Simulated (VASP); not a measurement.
# InSb in VASP: single point with PBE+D3(BJ)

Aim: the single point of InSb with PBE+D3(BJ).

All numbers are computed with VASP 6.6.1; they aren't measurements. Logs are shortened: lines on timing, memory, paths and dates and some standing lists are left out, and cuts for length are marked.

## 1. The cell of the first run

The cell holds a slab with vacuum, 4 atoms: a = 4.645 Å, b = 4.645 Å, c = 19.049 Å, α = 90.00°, β = 90.00°, γ = 120.00°.

## 2. Single point, PBE+D3(BJ)

File INCAR:

```
SYSTEM = InSb
PREC = Accurate
ENCUT = 400
EDIFF = 1E-6
ISMEAR = 0
SIGMA = 0.05
LREAL = .False.
LASPH = .True.
NELM = 120
ALGO = Normal
ISIF = 2
LWAVE = .False.
LCHARG = .True.
LDIPOL = .True.
IDIPOL = 3
DIPOL = 0.5 0.5 0.391
GGA = PE
IVDW = 12
LELF = .True.
LVHAR = .True.
LVACPOTAV = .True.
NBANDS = 26
GGA_COMPAT = .False.
NELMDL = -8
```

File KPOINTS:

```
regular mesh
0
Gamma
  6 6 1
  0 0 0
```

File POSCAR:

```
InSb
1.0
    4.6453223757      0.0000000000      0.0000000000
   -2.3226611879      4.0229671861      0.0000000000
    0.0000000000      0.0000000000     19.0491149520
In Sb
2 2
Direct
    0.3333333333      0.6666666667      0.2768925217
    0.7777777778      0.5555555556      0.5459106619
    0.6666666667      0.3333333333      0.2362314476
    0.4444444444      0.8888888889      0.5052495877
```

Potentials or basis: VASP PAW PBE potentials, release 64 (In_d, Sb).

On the command line:

```console
cat potpaw_PBE.64/In_d/POTCAR potpaw_PBE.64/Sb/POTCAR > POTCAR
mpirun -np 1 vasp_std > vasp.out
```

OUTCAR:

```text
SYSTEM = InSb
   PREC = Accurate
   ENCUT = 400
   EDIFF = 1E-6
   ISMEAR = 0
   LREAL = .False.
   LASPH = .True.
   NELM = 120
   ISIF = 2
   GGA = PE
   IVDW = 12
   NELMDL = -8
 IVDW          = 12

 ion  position               nearest neighbor table
   1  0.333  0.667  0.277-   3 2.79   3 2.79   3 2.79
   2  0.778  0.556  0.546-   4 2.79   4 2.79   4 2.79
   3  0.667  0.333  0.236-   1 2.79   1 2.79   1 2.79
   4  0.444  0.889  0.505-   2 2.79   2 2.79   2 2.79

  LATTYP: Found a hexagonal cell.
 ALAT       =     4.6453223757
 C/A-ratio  =     4.1007089307

  Lattice vectors:

 A1 = (   4.6453223757,   0.0000000000,   0.0000000000)
 A2 = (  -2.3226611879,   4.0229671861,   0.0000000000)
 A3 = (   0.0000000000,   0.0000000000,  19.0491149520)

Analysis of symmetry for initial positions (statically):
=====================================================================
 Subroutine PRICEL returns:
 Original cell was already a primitive cell.

 Routine SETGRP: Setting up the symmetry group for a
 hexagonal supercell.

 Subroutine GETGRP returns: Found  2 space group operations
 (whereof  2 operations were pure point group operations)
 out of a pool of 24 trial point group operations.

The static configuration has the point symmetry C_1h.

Analysis of symmetry for dynamics (positions and initial velocities):
=====================================================================
 Subroutine PRICEL returns:
 Original cell was already a primitive cell.

 Routine SETGRP: Setting up the symmetry group for a
 hexagonal supercell.

 Subroutine GETGRP returns: Found  2 space group operations
 (whereof  2 operations were pure point group operations)
 out of a pool of 24 trial point group operations.

The dynamic configuration has the point symmetry C_1h.

 Subroutine INISYM returns: Found  2 space group operations
 (whereof  2 operations are pure point group operations),
 and found     1 'primitive' translations

----------------------------------------------------------------------------------------

                                     Primitive cell

  volume of cell :     355.9895

  direct lattice vectors                    reciprocal lattice vectors
     4.645322376  0.000000000  0.000000000     0.215270313  0.124286373  0.000000000
    -2.322661188  4.022967186  0.000000000     0.000000000  0.248572746  0.000000000
     0.000000000  0.000000000 19.049114952     0.000000000  0.000000000  0.052495877

  length of vectors
     4.645322376  4.645322376 19.049114952     0.248572746  0.248572746  0.052495877

  position of ions in fractional coordinates (direct lattice)
     0.333333333  0.666666667  0.276892522
     0.777777778  0.555555556  0.545910662
     0.666666667  0.333333333  0.236231448
     0.444444444  0.888888889  0.505249588

  ion indices of the primitive-cell ions
   primitive index   ion index
                 1           1
                 2           2
                 3           3
                 4           4

----------------------------------------------------------------------------------------

 KPOINTS: regular mesh

Automatic generation of k-mesh.
 Grid dimensions read from file:
 generate k-points for:    6    6    1

 Generating k-lattice:

  Cartesian coordinates                     Fractional coordinates (reciprocal lattice)
     0.035878385  0.020714395  0.000000000     0.166666667  0.000000000  0.000000000
     0.000000000  0.041428791  0.000000000     0.000000000  0.166666667  0.000000000
     0.000000000  0.000000000  0.052495877     0.000000000  0.000000000  1.000000000

  Length of vectors
     0.041428791  0.041428791  0.052495877

  Shift w.r.t. Gamma in fractional coordinates (k-lattice)
     0.000000000  0.000000000  0.000000000

 Subroutine IBZKPT returns following result:
 ===========================================

 Found     13 irreducible k-points:

 Following reciprocal coordinates:
            Coordinates               Weight
  0.000000  0.000000  0.000000      1.000000
  0.166667 -0.000000  0.000000      4.000000
  0.000000  0.166667  0.000000      2.000000
  0.333333  0.000000  0.000000      4.000000
  0.000000  0.333333  0.000000      2.000000
  0.500000 -0.000000  0.000000      2.000000
  0.000000  0.500000  0.000000      1.000000
  0.166667  0.166667  0.000000      4.000000
 -0.333333  0.166667  0.000000      2.000000
  0.333333  0.166667  0.000000      4.000000
 -0.166667  0.500000  0.000000      4.000000
  0.500000  0.333333  0.000000      4.000000
  0.333333  0.333333  0.000000      2.000000
   k-points           NKPTS =     13   k-points in BZ     NKDIM =     13   number of bands    NBANDS=     26
   number of dos      NEDOS =    301   number of ions     NIONS =      4
   total plane-waves  NPLWV = 113400
   dimension x,y,z NGX =    30 NGY =   30 NGZ =  126
   dimension x,y,z NGXF=    60 NGYF=   60 NGZF=  252
   ions per type =               2   2
   NGX,Y,Z   is equivalent  to a cutoff of  10.74, 10.74, 11.00 a.u.
   NGXF,Y,Z  is equivalent  to a cutoff of  21.47, 21.47, 21.99 a.u.
 SYSTEM =  InSb
   PREC   = accura    normal or accurate (medium, high low for compatibility)
   ISTART =      0    job   : 0-new  1-cont  2-samecut
   ICHARG =      2    charge: 1-file 2-atom 10-const
   ISPIN  =      1    spin polarized calculation?
   LNONCOLLINEAR =      F non collinear calculations
   LSORBIT =      F    spin-orbit coupling
   LASPH  =      T    aspherical Exc in radial PAW
   ENCUT  =  400.0 eV  29.40 Ry    5.42 a.u.   7.58  7.58 31.06*2*pi/ulx,y,z
   NELM   =    120;   NELMIN=  2; NELMDL= -8     # of ELM steps
   EDIFF  = 0.1E-05   stopping-criterion for ELM
   LREAL  =      F    real-space projection
   EDIFFG = 0.1E-04   stopping-criterion for IOM
   NSW    =      0    number of steps for IOM
   IBRION =     -1    ionic relax: 0-MD 1-quasi-New 2-CG
   NFREE  =      0    steps in history (QN), initial steepest desc. (CG)
   ISIF   =      2    stress and relaxation
   ISYM   =      2    0-nonsym 1-usesym 2-fastsym
   POTIM  = 0.5000    time-step for ionic-motion
   TEBEG  =    0.0;   TEEND  =   0.0 temperature during run
   PSTRESS=    0.0 pullay stress
   NELECT =      36.0000    total number of electrons
   NUPDOWN=      -1.0000    fix difference up-down
   EMIN   =  10.00;   EMAX   =-10.00  energy-range for DOS
   EFERMI =   0.00;   METHOD = LEGACY
   ISMEAR =     0;   SIGMA  =   0.05  broadening in eV -4-tet -1-fermi 0-gaus
   EFERMI_NEDOS =   21; number of points for ismear=-14 and -15
   IALGO  =     38    algorithm
   IMIX   =      4    mixing-type and parameters
     AMIX     =   0.40;   BMIX     =  1.00
     AMIX_MAG =   1.60;   BMIX_MAG =  1.00
  volume/ion in A,a.u.               =      89.00       600.58
  Fermi-wavevector in a.u.,A,eV,Ry     =   0.762717  1.441326  7.915010  0.581737
  Thomas-Fermi vector in A             =   1.862240
   LORBIT       =      0    0 simple, 1 ext, 2 COOP (PROOUT), +10 PAW based schemes
   GGA     = PE    functional components
   LHFCALC =     F    Hartree Fock is set to
   AEXX    =    0.0000 exact exchange contribution
   IVDW    =    12    specifies the selected vdW correction
   LEPSILON=     F    determine dielectric tensor
   LRPA    =     F    only Hartree local field effects (RPA)
 non-spin polarized calculation
 Gauss-broadening in eV      SIGMA  =   0.05
  energy-cutoff  :      400.00
  volume of cell :      355.99
 maximum number of plane-waves:      6493
   NGX = 15   NGY = 15   NGZ = 63

 number of electron      35.9999997 magnetization

 dipolmoment           0.000000      0.000000     -0.144705 electrons x Angstroem

 Free energy of the ion-electron system (eV)
  ---------------------------------------------------
  ext. energy  EPLUGINS =         0.00000000
  ---------------------------------------------------
  free energy    TOTEN  =       -12.40785643 eV

  energy without entropy =      -12.40675931  energy(sigma->0) =      -12.40730787

 E-fermi :  -0.8000     XC(G=0):  -4.2290

 val. band max:       -0.8487557876   @ k =   0.0000   0.0000   0.0000
 cond. band min:      -0.7658567907   @ k =   0.0000   0.0000   0.0000
 fundamental gap:      0.0828989969
 Fermi energy:        -0.7999616932

 k-point     1 :       0.0000    0.0000    0.0000
  band No.  band energies     occupation
      1     -15.7579      2.00000
      2     -15.6938      2.00000
      3     -15.6937      2.00000
      4     -15.6185      2.00000
      5     -15.6176      2.00000
      6     -15.0739      2.00000
[... 18 lines left out ...]
     25       3.2448      0.00000
     26       3.2630      0.00000

 k-point     2 :       0.1667   -0.0000    0.0000
  band No.  band energies     occupation
      1     -15.7532      2.00000
      2     -15.6997      2.00000
      3     -15.6930      2.00000
      4     -15.6206      2.00000
      5     -15.6124      2.00000
      6     -15.0694      2.00000
[... 18 lines left out ...]
     25       3.3228      0.00000
     26       3.4328      0.00000

 k-point     3 :       0.0000    0.1667    0.0000
  band No.  band energies     occupation
      1     -15.7531      2.00000
      2     -15.6998      2.00000
      3     -15.6928      2.00000
      4     -15.6213      2.00000
      5     -15.6118      2.00000
      6     -15.0695      2.00000
[... 18 lines left out ...]
     25       3.3169      0.00000
     26       3.4195      0.00000

 k-point     4 :       0.3333    0.0000    0.0000
  band No.  band energies     occupation
      1     -15.7460      2.00000
      2     -15.7095      2.00000
      3     -15.6921      2.00000
      4     -15.6259      2.00000
      5     -15.5998      2.00000
      6     -15.0627      2.00000
[... 18 lines left out ...]
     25       4.4765      0.00000
     26       4.5296      0.00000
[... 177 lines left out ...]
      1     -15.7401      2.00000
      2     -15.7142      2.00000
      3     -15.6931      2.00000
      4     -15.6276      2.00000
      5     -15.5954      2.00000
      6     -15.0586      2.00000
[... 18 lines left out ...]
     25       4.4111      0.00000
     26       4.7810      0.00000

 k-point    12 :       0.5000    0.3333    0.0000
  band No.  band energies     occupation
      1     -15.7408      2.00000
      2     -15.7137      2.00000
      3     -15.6933      2.00000
      4     -15.6268      2.00000
      5     -15.5957      2.00000
      6     -15.0581      2.00000
[... 18 lines left out ...]
     25       4.3938      0.00000
     26       4.7158      0.00000

 k-point    13 :       0.3333    0.3333    0.0000
  band No.  band energies     occupation
      1     -15.7350      2.00000
      2     -15.7174      2.00000
      3     -15.6947      2.00000
      4     -15.6266      2.00000
      5     -15.5954      2.00000
      6     -15.0535      2.00000
[... 18 lines left out ...]
     25       4.4021      0.00000
     26       4.7002      0.00000

------------------------ aborting loop because EDIFF is reached ----------------------------------------

 Edisp (eV)   -0.71787

 E8    (eV) :    -0.3527

  FORCE on cell =-STRESS in cart. coord.  units (eV):
  Direction    XX          YY          ZZ          XY          YZ          ZX
  --------------------------------------------------------------------------------------
  -------------------------------------------------------------------------------------
  Total      -0.09127    -0.03229    -0.75998     0.00000    -0.08236     0.00000
  in kB      -0.41076    -0.14534    -3.42041     0.00000    -0.37067     0.00000
  external pressure =       -1.33 kB  Pullay stress =        0.00 kB

 VOLUME and BASIS-vectors are now :
 -----------------------------------------------------------------------------
  energy-cutoff  :      400.00
  volume of cell :      355.99
      direct lattice vectors                 reciprocal lattice vectors
     4.645322376  0.000000000  0.000000000     0.215270313  0.124286373  0.000000000
    -2.322661188  4.022967186  0.000000000     0.000000000  0.248572746  0.000000000
     0.000000000  0.000000000 19.049114952     0.000000000  0.000000000  0.052495877

 POSITION                                       TOTAL-FORCE (eV/Angst)
 -----------------------------------------------------------------------------------
     -0.00000      2.68198      5.27456        -0.000000      0.010980      0.166419
      2.32266      2.23498     10.39911        -0.000000      0.006477     -0.041784
      2.32266      1.34099      4.50000        -0.000000      0.007684     -0.008897
     -0.00000      3.57597      9.62456         0.000000     -0.025141     -0.115738
 -----------------------------------------------------------------------------------
    total drift:                               -0.000001     -0.000333      0.001291

  FREE ENERGIE OF THE ION-ELECTRON SYSTEM (eV)
  ---------------------------------------------------
  free  energy   TOTEN  =       -13.1257249519 eV

  energy  without entropy=      -13.1246278364  energy(sigma->0) =      -13.12517639

 vacuum level on the upper side and lower side of the slab         2.877         4.278
```

Wall time 2.3 min (1 thread of Intel Xeon 8481C, shared host); peak memory 0.37 GiB.

What came out:

```yaml
Free_energy: -13.1257 eV
Largest_force: 0.167 eV/Å
Band_gap_on_the_k_mesh: 0.08 eV
Dispersion_energy_per_atom: -0.179 eV
```

Forces on the atoms (eV/Å):
```
In   0.000  0.011  0.166
In   0.000  0.006 -0.042
Sb   0.000  0.008 -0.009
Sb   0.000 -0.025 -0.116
```

Levels at points of the mesh, in eV from the valence-band top:
```csv
k point,band 15,band 16,band 17,band 18,band 19,band 20,band 21,band 22
"(0.00, 0.00, 0.00)",-0.69,-0.69,0.00,0.00,0.08,0.75,2.06,3.38
"(0.50, 0.00, 0.00)",-1.85,-1.32,-1.15,-0.45,0.48,1.40,1.65,2.38
"(0.00, 0.50, 0.00)",-1.85,-1.29,-1.16,-0.53,0.58,1.33,1.65,2.39
```

Caveat: semilocal functionals underestimate gaps, and a narrow one can read as zero; spin-orbit coupling is left out, which moves the levels of the heavy elements.
